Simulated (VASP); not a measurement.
# ScPb (P1) in VASP: single point with PBE

Aim: the single point of ScPb with PBE.

Everything below comes from runs of VASP 6.6.1. Logs are shortened: lines on timing, memory, paths and dates and some standing lists are left out, and cuts for length are marked.

## Step 1: The cell of the first run

The typed cell holds 2 atoms: a = 3.733 Å, b = 3.764 Å, c = 3.698 Å, α = 87.67°, β = 90.83°, γ = 90.19°.

## Step 2: Single point, PBE, non-collinear spin, zero start, spin-orbit coupling

INCAR

```
  PREC = Accurate
  ENCUT = 520
  EDIFF = 1E-6
  ISMEAR = -1
  SIGMA = 0.1
  LREAL = F
  LASPH = T
  NELM = 150
  ALGO = Normal
  ISIF = 2
  LWAVE = F
  LCHARG = F
  LNONCOLLINEAR = T
  MAGMOM = 0 0 0 0 0 0
  LORBIT = 11
  LSORBIT = T
  GGA_COMPAT = F
  LORBMOM = T
  LMAXMIX = 4
  GGA = PE
  NBANDS = 37
```

KPOINTS

```
Automatic mesh
0
Gamma
  5 5 5
  0 0 0.5
```

POSCAR

```
ScPb
1.0
    3.7324549200     -0.0059825600     -0.0269826100
   -0.0059825600      3.7628818200      0.0759096900
   -0.0269826100      0.0759096900      3.6967636100
Sc Pb
1 1
Direct
    0.5050150000      0.5075130000      0.5387220000
    0.0034140000      0.0383900000      0.9520610000
```

Potentials or basis: VASP PAW PBE potentials, release 64 (Sc_sv, Pb_d).

The run is started by

```
$ cat potpaw_PBE.64/Sc_sv/POTCAR potpaw_PBE.64/Pb_d/POTCAR > POTCAR
$ mpirun -np 1 vasp_ncl > vasp.out
```

OUTCAR:

```text
PREC = Accurate
   ENCUT = 520
   EDIFF = 1E-6
   ISMEAR = -1
   LREAL = F
   LASPH = T
   NELM = 150
   ISIF = 2
   LNONCOLLINEAR = T
   LORBIT = 11
   LSORBIT = T
   GGA = PE

 ion  position               nearest neighbor table
   1  0.505  0.508  0.539-   2 2.94   2 2.97   2 3.15   2 3.19   2 3.39   2 3.43   2 3.43   2 3.45

   2  0.003  0.038  0.952-   1 2.94   1 2.97   1 3.15   1 3.19   1 3.39   1 3.43   1 3.43   1 3.45

  LATTYP: Found a triclinic cell.
 ALAT       =     3.6976413469
 B/A-ratio  =     1.4312106878
 C/A-ratio  =     3.0242944028
 COS(alpha) =     0.0015959065
 COS(beta)  =     0.6652917828
 COS(gamma) =     0.7089764588

  Lattice vectors:

 A1 = (   0.0269826100,  -0.0759096900,  -3.6967636100)
 A2 = (   3.7594375300,  -0.0818922500,  -3.7237462200)
 A3 = (  -7.4049620600,  -3.9027360800,  -7.4154716900)

Analysis of symmetry for initial positions (statically):
=====================================================================
 Subroutine PRICEL returns:
 Original cell was already a primitive cell.

 Routine SETGRP: Setting up the symmetry group for a
 triclinic supercell.

 Subroutine GETGRP returns: Found  1 space group operations
 (whereof  1 operations were pure point group operations)
 out of a pool of  2 trial point group operations.

The static configuration has the point symmetry C_1 .

Analysis of symmetry for dynamics (positions and initial velocities):
=====================================================================
 Subroutine PRICEL returns:
 Original cell was already a primitive cell.

 Routine SETGRP: Setting up the symmetry group for a
 triclinic supercell.

 Subroutine GETGRP returns: Found  1 space group operations
 (whereof  1 operations were pure point group operations)
 out of a pool of  2 trial point group operations.

The dynamic configuration has the point symmetry C_1 .

Analysis of structural, dynamic, and magnetic symmetry:
=====================================================================
 Subroutine PRICEL returns:
 Original cell was already a primitive cell.

 Routine SETGRP: Setting up the symmetry group for a
 triclinic supercell.

 Subroutine GETGRP returns: Found  1 space group operations
 (whereof  1 operations were pure point group operations)
 out of a pool of  2 trial point group operations.

The overall configuration has the point symmetry C_1 .

 Subroutine INISYM returns: Found  1 space group operations
 (whereof  1 operations are pure point group operations),
[... 1138 lines left out ...]
 -----------------------------------------------------------------------------------
    total drift:                               -0.000463     -0.000266     -0.000213

  FREE ENERGIE OF THE ION-ELECTRON SYSTEM (eV)
  ---------------------------------------------------
  free  energy   TOTEN  =       -10.7905094287 eV

  energy  without entropy=      -10.7053037113  energy(sigma->0) =      -10.74790657

 orbital moment (x)

 # of ion     p       d       tot
 ----------------------------------------
  1         0.000   0.000   0.000
  2        -0.000  -0.000  -0.000
 ----------------------------------------
           -0.000   0.000   0.000

 orbital moment (y)

 # of ion     p       d       tot
 ----------------------------------------
  1        -0.000   0.000   0.000
  2        -0.000   0.000  -0.000
 ----------------------------------------
           -0.000   0.000   0.000

 orbital moment (z)

 # of ion     p       d       tot
 ----------------------------------------
  1         0.000   0.000   0.000
  2        -0.000  -0.000  -0.000
 ----------------------------------------
           -0.000   0.000   0.000

 Spin-Orbit-Coupling matrix elements

 Ion:    1  E_soc:     -0.0091452
 l=   1
     0.0000000    -0.0012696    -0.0012952
    -0.0012696     0.0000000    -0.0012689
    -0.0012952    -0.0012689     0.0000000
 l=   2
     0.0000000    -0.0001071     0.0000000    -0.0001068    -0.0001833
    -0.0001071     0.0000000    -0.0001018    -0.0000809    -0.0000298
     0.0000000    -0.0001018     0.0000000    -0.0000987     0.0000000
    -0.0001068    -0.0000809    -0.0000987     0.0000000    -0.0000305
    -0.0001833    -0.0000298     0.0000000    -0.0000305     0.0000000
 l=   3
     0.0000000     0.0000000     0.0000000     0.0000000     0.0000000     0.0000000     0.0000000
     0.0000000     0.0000000     0.0000000     0.0000000     0.0000000     0.0000000     0.0000000
     0.0000000     0.0000000     0.0000000     0.0000000     0.0000000     0.0000000     0.0000000
     0.0000000     0.0000000     0.0000000     0.0000000     0.0000000     0.0000000     0.0000000
     0.0000000     0.0000000     0.0000000     0.0000000     0.0000000     0.0000000     0.0000000
     0.0000000     0.0000000     0.0000000     0.0000000     0.0000000     0.0000000     0.0000000
     0.0000000     0.0000000     0.0000000     0.0000000     0.0000000     0.0000000     0.0000000

 Ion:    2  E_soc:     -1.1566995
 l=   1
     0.0000000    -0.1234457    -0.1232517
    -0.1234457     0.0000000    -0.1234428
    -0.1232517    -0.1234428     0.0000000
 l=   2
     0.0000000    -0.0139824     0.0000000    -0.0139803    -0.0555868
    -0.0139824     0.0000000    -0.0414948    -0.0139437    -0.0138503
     0.0000000    -0.0414948     0.0000000    -0.0415132     0.0000000
    -0.0139803    -0.0139437    -0.0415132     0.0000000    -0.0138581
    -0.0555868    -0.0138503     0.0000000    -0.0138581     0.0000000
 l=   3
     0.0000000     0.0000000     0.0000000     0.0000000     0.0000000     0.0000000     0.0000000
     0.0000000     0.0000000     0.0000000     0.0000000     0.0000000     0.0000000     0.0000000
     0.0000000     0.0000000     0.0000000     0.0000000     0.0000000     0.0000000     0.0000000
     0.0000000     0.0000000     0.0000000     0.0000000     0.0000000     0.0000000     0.0000000
     0.0000000     0.0000000     0.0000000     0.0000000     0.0000000     0.0000000     0.0000000
     0.0000000     0.0000000     0.0000000     0.0000000     0.0000000     0.0000000     0.0000000
     0.0000000     0.0000000     0.0000000     0.0000000     0.0000000     0.0000000     0.0000000

 total charge

# of ion       s       p       d       tot
------------------------------------------
    1        2.190   6.079   1.040   9.309
    2        1.296   1.044   9.795  12.136
--------------------------------------------------
tot          3.487   7.123  10.836  21.445

 magnetization (x)

# of ion       s       p       d       tot
------------------------------------------
    1       -0.000  -0.000  -0.000  -0.000
    2        0.000   0.000   0.000   0.000
--------------------------------------------------
tot          0.000   0.000  -0.000  -0.000

 magnetization (y)

# of ion       s       p       d       tot
------------------------------------------
    1       -0.000  -0.000  -0.000  -0.000
    2       -0.000  -0.000   0.000  -0.000
--------------------------------------------------
tot         -0.000  -0.000  -0.000  -0.000

 magnetization (z)

# of ion       s       p       d       tot
------------------------------------------
    1       -0.000  -0.000  -0.000  -0.000
    2        0.000   0.000  -0.000   0.000
--------------------------------------------------
tot         -0.000  -0.000  -0.000  -0.000
```

It took 11 min on 1 thread of AMD EPYC 7R43 (Zen 3), shared host; peak memory 0.44 GiB.

Results:

- Free energy: -10.7905 eV
- Pressure: -0.2 GPa
- Largest force: 0.788 eV/Å
- Net moment: 0.00 μB per cell
- Valence electrons inside the program's atomic spheres: Sc 9.31; Pb 12.14

Forces in eV/Å, atoms in the order of the input:
```
Sc  -0.056  0.444 -0.648
Pb   0.056 -0.444  0.648
```

Stress tensor (GPa, compression positive):
```
 1.23 -0.27 -0.11
-0.27  0.84 -0.53
-0.11 -0.53 -2.58
```

Moments on the atoms (μB; x, y, z):
```
Sc  0.00 0.00 0.00
Pb  0.00 0.00 0.00
```
